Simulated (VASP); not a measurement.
# Pd (P6_3/mmc) in VASP: notebook

The runs below take Pd through single point, with PBE.

Everything below comes from runs of VASP 6.6.1. Logs are shortened: lines on timing, memory, paths and dates and some standing lists are left out, and cuts for length are marked.

### Step 1. The cell of the first run

The structure is hexagonal, space group P6_3/mmc (No. 194). Conventional cell: a = 2.784 Å, b = 2.784 Å, c = 4.629 Å, α = 90.00°, β = 90.00°, γ = 120.00°. Within 3.7 Å of Pd (site symmetry -6m2) lie 12 Pd at 2.78 to 2.82 Å.

This isn't the form of Pd at room conditions, which is fcc.

### Step 2. Single point, PBE

The input, POSCAR:

```
Pd
1.0
    2.7836650458      0.0000000000      0.0000000000
   -1.3918325229      2.4107246453      0.0000000000
    0.0000000000      0.0000000000      4.6288930000
Pd
2
Direct
    0.3333333333      0.6666666667      0.2500000000
    0.6666666667      0.3333333333      0.7500000000
```

The input, INCAR.step1:

```
  GGA = PE
  ISMEAR = 1
  SIGMA = 0.1
  LWAVE = False
  LCHARG = True
  NBANDS = 26
  PREC = Accurate
  LASPH = True
  LREAL = False
  ALGO = Normal
  EDIFF = 1E-6
  NELM = 120
  GGA_COMPAT = False
  ENCUT = 290
  LMAXMIX = 4
```

The input, KPOINTS.step1:

```
k-points
0
Gamma
  12 12 7
```

The input, INCAR.step2:

```
  GGA = PE
  ISMEAR = -5
  LWAVE = False
  LCHARG = False
  NBANDS = 26
  PREC = Accurate
  LASPH = True
  LREAL = False
  ALGO = Normal
  EDIFF = 1E-6
  NELM = 120
  GGA_COMPAT = False
  ENCUT = 290
  LMAXMIX = 4
  NEDOS = 2001
  LORBIT = 11
  EMIN = -8.0625
  EMAX = 16.9375
  ICHARG = 11
```

The input, KPOINTS.step2:

```
Automatic mesh
0
Gamma
  15 15 8
  0 0 0
```

Potentials or basis: VASP PAW PBE potentials, release 64 (Pd).

Command:

```sh
$ cat potpaw_PBE.64/Pd/POTCAR > POTCAR
$ cp INCAR.step1 INCAR
$ cp KPOINTS.step1 KPOINTS
$ mpirun -np 1 vasp_std > vasp.out
$ cp INCAR.step2 INCAR
$ cp KPOINTS.step2 KPOINTS
$ mpirun -np 1 vasp_std > vasp.out
```

OUTCAR:

```text
GGA = PE
   ISMEAR = -5
   PREC = Accurate
   LASPH = True
   LREAL = False
   EDIFF = 1E-6
   NELM = 120
   ENCUT = 290
   LORBIT = 11
   EMIN = -8.0625
   ICHARG = 11

 Found    135 irreducible k-points:

 Following reciprocal coordinates:
            Coordinates               Weight
  0.000000  0.000000  0.000000      1.000000
  0.066667  0.000000  0.000000      6.000000
  0.133333  0.000000  0.000000      6.000000
  0.200000  0.000000  0.000000      6.000000
  0.266667  0.000000  0.000000      6.000000
  0.333333  0.000000  0.000000      6.000000
   k-points           NKPTS =    135   k-points in BZ     NKDIM =    135   number of bands    NBANDS=     26
   number of dos      NEDOS =   2001   number of ions     NIONS =      2
   total plane-waves  NPLWV =   7168
   dimension x,y,z NGX =    16 NGY =   16 NGZ =   28
   dimension x,y,z NGXF=    32 NGYF=   32 NGZF=   56
   ions per type =               2
   NGX,Y,Z   is equivalent  to a cutoff of   9.56,  9.56, 10.06 a.u.
   NGXF,Y,Z  is equivalent  to a cutoff of  19.11, 19.11, 20.11 a.u.
 SYSTEM =  unknown system
   PREC   = accura    normal or accurate (medium, high low for compatibility)
   ISTART =      0    job   : 0-new  1-cont  2-samecut
   ICHARG =     11    charge: 1-file 2-atom 10-const
   ISPIN  =      1    spin polarized calculation?
   LNONCOLLINEAR =      F non collinear calculations
   LSORBIT =      F    spin-orbit coupling
   LASPH  =      T    aspherical Exc in radial PAW
   ENCUT  =  290.0 eV  21.31 Ry    4.62 a.u.   3.87  3.87  6.43*2*pi/ulx,y,z
   NELM   =    120;   NELMIN=  2; NELMDL=  0     # of ELM steps
   EDIFF  = 0.1E-05   stopping-criterion for ELM
   LREAL  =      F    real-space projection
   EDIFFG = 0.1E-04   stopping-criterion for IOM
   NSW    =      0    number of steps for IOM
   IBRION =     -1    ionic relax: 0-MD 1-quasi-New 2-CG
   NFREE  =      0    steps in history (QN), initial steepest desc. (CG)
   ISIF   =      2    stress and relaxation
   ISYM   =      2    0-nonsym 1-usesym 2-fastsym
   POTIM  = 0.5000    time-step for ionic-motion
   TEBEG  =    0.0;   TEEND  =   0.0 temperature during run

   SCALEE = 1.0000    scale energy and forces
   PSTRESS=    0.0 pullay stress
   NELECT =      20.0000    total number of electrons
   NUPDOWN=      -1.0000    fix difference up-down
   EMIN   =  -8.06;   EMAX   = 16.94  energy-range for DOS
   EFERMI =   0.00;   METHOD = LEGACY
   ISMEAR =    -5;   SIGMA  =   0.20  broadening in eV -4-tet -1-fermi 0-gaus
   EFERMI_NEDOS =   21; number of points for ismear=-14 and -15
   IALGO  =     38    algorithm
   IMIX   =      4    mixing-type and parameters
     AMIX     =   0.40;   BMIX     =  1.00
     AMIX_MAG =   1.60;   BMIX_MAG =  1.00
  volume/ion in A,a.u.               =      15.53       104.81
  Fermi-wavevector in a.u.,A,eV,Ry     =   1.413636  2.671385 27.189429  1.998367
  Thomas-Fermi vector in A             =   2.535261
   LORBIT       =     11    0 simple, 1 ext, 2 COOP (PROOUT), +10 PAW based schemes
   GGA     = PE    functional components
   LHFCALC =     F    Hartree Fock is set to
   AEXX    =    0.0000 exact exchange contribution
   IVDW    =     0    specifies the selected vdW correction
   LEPSILON=     F    determine dielectric tensor
   LRPA    =     F    only Hartree local field effects (RPA)

   CSHIFT  =0.1000    complex shift for real part using Kramers Kronig

   OMEGAMAX=  -1.0    maximum frequency
 non-spin polarized calculation
 Fermi weights with tetrahedron method with Bloechl corrections
  energy-cutoff  :      290.00
  volume of cell :       31.06
 maximum number of plane-waves:       360
 NGX is ok and might be reduce to    16

 number of electron      20.0000003 magnetization

 Free energy of the ion-electron system (eV)
  ---------------------------------------------------
  ext. energy  EPLUGINS =         0.00000000
  ---------------------------------------------------
  free energy    TOTEN  =       -10.38218876 eV

  energy without entropy =      -10.38218876  energy(sigma->0) =      -10.38218876

 E-fermi :   8.9398     XC(G=0): -12.8644

 val. band max:        8.9957753654   @ k =   0.4667   0.0000   0.3750
 cond. band min:       8.8286130319   @ k =   0.1333   0.0667   0.5000
 fundamental gap:     -0.1671623335
 Fermi energy:         8.9397832097

 k-point     1 :       0.0000    0.0000    0.0000
  band No.  band energies     occupation
      1       2.1855      2.00000
      2       4.0275      2.00000
      3       6.2453      2.00000
      4       6.4275      2.00000
      5       6.4275      2.00000
      6       6.7549      2.00000
[... 14 lines left out ...]
     21      33.2967      0.00000
     22      33.2967      0.00000

 k-point     2 :       0.0667    0.0000    0.0000
  band No.  band energies     occupation
      1       2.3249      2.00000
      2       4.1263      2.00000
      3       6.1553      2.00000
      4       6.5031      2.00000
      5       6.5184      2.00000
      6       6.7109      2.00000
[... 14 lines left out ...]
     21      34.2737      0.00000
     22      34.3275      0.00000

 k-point     3 :       0.1333    0.0000    0.0000
  band No.  band energies     occupation
      1       2.7259      2.00000
      2       4.3855      2.00000
      3       5.9715      2.00000
      4       6.5368      2.00000
      5       6.7569      2.00000
      6       6.7830      2.00000
[... 14 lines left out ...]
     21      34.1278      0.00000
     22      34.7219      0.00000

 k-point     4 :       0.2000    0.0000    0.0000
  band No.  band energies     occupation
      1       3.3224      2.00000
      2       4.6554      2.00000
      3       5.8453      2.00000
      4       6.2235      2.00000
      5       6.4107      2.00000
      6       7.0005      2.00000
[... 14 lines left out ...]
     21      33.0688      0.00000
     22      33.9291      0.00000

 k-point     5 :       0.2667    0.0000    0.0000
  band No.  band energies     occupation
      1       3.9500      2.00000
      2       4.6864      2.00000
      3       5.6114      2.00000
      4       5.9963      2.00000
      5       6.4021      2.00000
      6       6.8005      2.00000
[... 14 lines left out ...]
     21      33.3306      0.00000
     22      33.3588      0.00000

 k-point     6 :       0.3333    0.0000    0.0000
  band No.  band energies     occupation
      1       4.3079      2.00000
      2       4.5587      2.00000
      3       5.1300      2.00000
      4       6.4011      2.00000
      5       6.6122      2.00000
      6       6.6260      2.00000
[... 14 lines left out ...]
     21      34.4067      0.00000
     22      34.6976      0.00000

 [... further k-points ...]

 [bands above 22 left out]

------------------------ aborting loop because EDIFF is reached ----------------------------------------

  FORCE on cell =-STRESS in cart. coord.  units (eV):
  Direction    XX          YY          ZZ          XY          YZ          ZX
  --------------------------------------------------------------------------------------
  -------------------------------------------------------------------------------------
  Total       -0.2391565     -0.2391565     -0.1143850      0.0000000      0.0000000      0.0000000
  in kB      -12.3353381    -12.3353381     -5.8998077      0.0000000      0.0000000      0.0000000
  external PRESSURE =     -10.1901613 kB  Pullay stress =       0.0000000 kB

 VOLUME and BASIS-vectors are now :
 -----------------------------------------------------------------------------
  energy-cutoff  :      290.00
  volume of cell :       31.06
      direct lattice vectors                 reciprocal lattice vectors
     2.783665046  0.000000000  0.000000000     0.359238624  0.207406516  0.000000000
    -1.391832523  2.410724645  0.000000000     0.000000000  0.414813032  0.000000000
     0.000000000  0.000000000  4.628893000     0.000000000  0.000000000  0.216034374

 POSITION                                       TOTAL-FORCE (eV/Angst)
 -----------------------------------------------------------------------------------
     -0.00000      1.60715      1.15722        -0.000000     -0.000000      0.000000
      1.39183      0.80357      3.47167         0.000000      0.000000      0.000000
 -----------------------------------------------------------------------------------
    total drift:                               -0.000000      0.000000     -0.000000

  FREE ENERGIE OF THE ION-ELECTRON SYSTEM (eV)
  ---------------------------------------------------
  free  energy   TOTEN  =       -10.3821887591 eV

  energy  without entropy=      -10.3821887591  energy(sigma->0) =      -10.38218876

 total charge

# of ion       s       p       d       tot
------------------------------------------
    1        0.461   0.423   8.441   9.325
    2        0.461   0.423   8.441   9.325
--------------------------------------------------
tot          0.922   0.846  16.881  18.649
```

OSZICAR.step1:

```text
N       E                     dE             d eps       ncg     rms          rms(c)
DAV:   1     0.827953391921E+02    0.82795E+02   -0.66563E+03  4056   0.472E+02
DAV:   2    -0.859799038414E+01   -0.91393E+02   -0.84547E+02  4764   0.150E+02
DAV:   3    -0.108668633921E+02   -0.22689E+01   -0.22421E+01  4978   0.246E+01
DAV:   4    -0.108801496148E+02   -0.13286E-01   -0.13280E-01  5246   0.189E+00
DAV:   5    -0.108803024161E+02   -0.15280E-03   -0.15276E-03  5194   0.206E-01    0.940E+00
DAV:   6    -0.103982862788E+02    0.48202E+00   -0.63065E-01  5424   0.693E+00    0.471E+00
DAV:   7    -0.103844433132E+02    0.13843E-01   -0.30316E-02  5026   0.655E-01    0.241E+00
DAV:   8    -0.103790887423E+02    0.53546E-02   -0.16444E-03  5060   0.228E-01    0.101E-01
DAV:   9    -0.103790758340E+02    0.12908E-04   -0.92297E-05  5274   0.724E-02    0.359E-02
DAV:  10    -0.103790809633E+02   -0.51293E-05   -0.10782E-05  5082   0.217E-02    0.143E-02
DAV:  11    -0.103790808366E+02    0.12664E-06   -0.42827E-07  3996   0.459E-03
   1 F= -.10379081E+02 E0= -.10378048E+02  d E =-.309963E-02
```

Run time: 19 s. Hardware: 1 thread of Intel Xeon 6975P-C (Granite Rapids), shared host; peak memory 0.15 GiB.

Results:

| Item | Value |
| --- | --- |
| Valence electrons inside the program's atomic spheres | Pd 9.32 |
| Density of states at the Fermi level | 3.15 states/eV/atom |

Levels at points of the mesh, in eV from the Fermi level:
```tsv
k point	band 8	band 9	band 10	band 11	band 12	band 13
(0.00, 0.00, 0.00)	-1.54	-1.54	-0.21	-0.21	0.98	6.65
(0.00, 0.00, 0.50)	-2.55	-0.64	-0.64	-0.64	-0.64	13.72
```

Caveat: the cutoff is under 1.25 times the usual one of these potentials, so pressure, stress and relaxed cells hold a basis-set (Pulay) error; tetrahedron occupations give inexact forces and stress in metals.

### Step 3. Single point, PBE

POSCAR is that of step 2.

INCAR.step1: that of step 2 with these lines changed.

```diff
@@ -13,3 +13,3 @@
   GGA_COMPAT = False
-  ENCUT = 290
+  ENCUT = 500
   LMAXMIX = 4
```

KPOINTS.step1 is that of step 2.

INCAR.step2: that of step 2 with these lines changed.

```diff
@@ -12,8 +12,8 @@
   GGA_COMPAT = False
-  ENCUT = 290
+  ENCUT = 500
   LMAXMIX = 4
-  NEDOS = 2001
+  NEDOS = 4001
   LORBIT = 11
-  EMIN = -8.0625
-  EMAX = 16.9375
+  EMIN = -8.0734
+  EMAX = 16.9266
   ICHARG = 11
```

The input, KPOINTS.step2:

```
Automatic mesh
0
Gamma
  33 33 17
  0 0 0
```

Potentials or basis: VASP PAW PBE potentials, release 64 (Pd).

Command:

```sh
$ cat potpaw_PBE.64/Pd/POTCAR > POTCAR
$ cp INCAR.step1 INCAR
$ cp KPOINTS.step1 KPOINTS
$ mpirun -np 1 vasp_std > vasp.out
$ cp INCAR.step2 INCAR
$ cp KPOINTS.step2 KPOINTS
$ mpirun -np 1 vasp_std > vasp.out
```

OUTCAR:

```text
GGA = PE
   ISMEAR = -5
   PREC = Accurate
   LASPH = True
   LREAL = False
   EDIFF = 1E-6
   NELM = 120
   ENCUT = 500
   LORBIT = 11
   EMIN = -8.0734
   ICHARG = 11

 ion  position               nearest neighbor table
   1  0.333  0.667  0.250-   2 2.82   2 2.82   2 2.82   2 2.82   2 2.82   2 2.82
   2  0.667  0.333  0.750-   1 2.82   1 2.82   1 2.82   1 2.82   1 2.82   1 2.82

  LATTYP: Found a hexagonal cell.
 ALAT       =     2.7836650458
 C/A-ratio  =     1.6628771507

  Lattice vectors:

 A1 = (   2.7836650458,   0.0000000000,   0.0000000000)
 A2 = (  -1.3918325229,   2.4107246453,   0.0000000000)
 A3 = (   0.0000000000,   0.0000000000,   4.6288930000)

Analysis of symmetry for initial positions (statically):
=====================================================================
 Subroutine PRICEL returns:
 Original cell was already a primitive cell.

 Routine SETGRP: Setting up the symmetry group for a
 hexagonal supercell.

 Subroutine GETGRP returns: Found 24 space group operations
 (whereof 12 operations were pure point group operations)
 out of a pool of 24 trial point group operations.
[... 177 lines left out ...]
 Fermi energy:         8.9329774494

 k-point     1 :       0.0000    0.0000    0.0000
  band No.  band energies     occupation
      1       2.1890      2.00000
      2       4.0223      2.00000
      3       6.2342      2.00000
      4       6.4168      2.00000
      5       6.4168      2.00000
      6       6.7435      2.00000
[... 589 lines left out ...]
     21      32.6829      0.00000
     22      34.3990      0.00000

 [... further k-points ...]

 [bands above 22 left out]

------------------------ aborting loop because EDIFF is reached ----------------------------------------

  FORCE on cell =-STRESS in cart. coord.  units (eV):
  Direction    XX          YY          ZZ          XY          YZ          ZX
  --------------------------------------------------------------------------------------
  -------------------------------------------------------------------------------------
  Total       -0.3733551     -0.3733551     -0.2771404      0.0000000     -0.0000000      0.0000000
  in kB      -19.2571044    -19.2571044    -14.2944890      0.0000000     -0.0000000      0.0000000
  external PRESSURE =     -17.6028993 kB  Pullay stress =       0.0000000 kB

 VOLUME and BASIS-vectors are now :
 -----------------------------------------------------------------------------
  energy-cutoff  :      500.00
  volume of cell :       31.06
      direct lattice vectors                 reciprocal lattice vectors
     2.783665046  0.000000000  0.000000000     0.359238624  0.207406516  0.000000000
    -1.391832523  2.410724645  0.000000000     0.000000000  0.414813032  0.000000000
     0.000000000  0.000000000  4.628893000     0.000000000  0.000000000  0.216034374

 POSITION                                       TOTAL-FORCE (eV/Angst)
 -----------------------------------------------------------------------------------
     -0.00000      1.60715      1.15722        -0.000000     -0.000000      0.000000
      1.39183      0.80357      3.47167         0.000000      0.000000      0.000000
 -----------------------------------------------------------------------------------
    total drift:                               -0.000000      0.000000     -0.000000

  FREE ENERGIE OF THE ION-ELECTRON SYSTEM (eV)
  ---------------------------------------------------
  free  energy   TOTEN  =       -10.3643356982 eV

  energy  without entropy=      -10.3643356982  energy(sigma->0) =      -10.36433570

 total charge

# of ion       s       p       d       tot
------------------------------------------
    1        0.461   0.424   8.456   9.341
    2        0.461   0.424   8.456   9.341
--------------------------------------------------
tot          0.922   0.847  16.912  18.681
```

OSZICAR.step1:

```text
N       E                     dE             d eps       ncg     rms          rms(c)
DAV:   1     0.123028910949E+03    0.12303E+03   -0.93155E+03  3952   0.729E+02
DAV:   2    -0.704256680819E+01   -0.13007E+03   -0.11944E+03  4628   0.202E+02
DAV:   3    -0.108577264902E+02   -0.38152E+01   -0.37625E+01  4918   0.357E+01
DAV:   4    -0.108811549245E+02   -0.23428E-01   -0.23413E-01  5214   0.273E+00
DAV:   5    -0.108814430637E+02   -0.28814E-03   -0.28800E-03  5060   0.325E-01    0.953E+00
DAV:   6    -0.103876394204E+02    0.49380E+00   -0.66140E-01  5428   0.713E+00    0.467E+00
DAV:   7    -0.103734925699E+02    0.14147E-01   -0.29786E-02  5080   0.796E-01    0.240E+00
DAV:   8    -0.103681207268E+02    0.53718E-02   -0.18167E-03  5032   0.237E-01    0.968E-02
DAV:   9    -0.103680897078E+02    0.31019E-04   -0.10178E-04  5326   0.759E-02    0.346E-02
DAV:  10    -0.103680979081E+02   -0.82003E-05   -0.96885E-06  5094   0.203E-02    0.108E-02
DAV:  11    -0.103680967629E+02    0.11452E-05   -0.38213E-07  4104   0.424E-03    0.197E-03
DAV:  12    -0.103680969710E+02   -0.20815E-06   -0.33904E-08  3098   0.995E-04
   1 F= -.10368097E+02 E0= -.10367059E+02  d E =-.311246E-02
```

It took 3 min on 1 thread of Intel Xeon 6975P-C (Granite Rapids), shared host; peak memory 0.66 GiB.

What came out:

| Quantity | Value |
| --- | --- |
| Valence electrons inside the program's atomic spheres | Pd 9.34 |
| Density of states at the Fermi level | 3.11 states/eV/atom |

Caveat: tetrahedron occupations give inexact forces and stress in metals.
